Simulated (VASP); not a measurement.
MnIr, 2 atoms in the cell. It takes space group P4/mmm (No. 123, tetragonal). Conventional cell: a = 2.600 Å, b = 2.600 Å, c = 3.573 Å, α = 90.00°, β = 90.00°, γ = 90.00°. Within 3.4 Å of Mn (site symmetry 4/mmm) lie 8 Ir at 2.56 Å and 4 Mn at 2.60 Å. Ir (site symmetry 4/mmm) has 8 Mn at 2.56 Å and 4 Ir at 2.60 Å within 3.4 Å. 

```yaml
Program: VASP 6.6.1
Task: elastic constants
Functional: LDA
Potentials_or_basis: VASP PAW LDA potentials, release 64 (Mn_pv, Ir)
Cutoff: 600 eV
k_mesh: 16 × 16 × 12
Occupations: fermi-dirac, width 0.15 eV
Spin: no spin polarisation
Dipole_correction: no
Ions_in_elastic_constants: relaxed
Further_INCAR_settings: ALGO = Fast; EDIFF = 1e-08; IBRION = 6; POTIM = 0.015; NSW = 1; ISIF = 3
```

Potentials or basis: VASP PAW LDA potentials, release 64 (Mn_pv, Ir).

Launch:

```console
$ cat potpaw_LDA.64/Mn_pv/POTCAR potpaw_LDA.64/Ir/POTCAR > POTCAR
$ mpirun -np 4 vasp_std > vasp.out
```

Hardware: 4 MPI ranks on Oxide Virtual Turin-like Processor (shared host).

Task: Estimate the wall time of this run.

Result: It took 23 min on 4 MPI ranks on Oxide Virtual Turin-like Processor, on a shared host, peak memory 0.74 GiB a rank. Counts: scf iterations 265, k points 315.
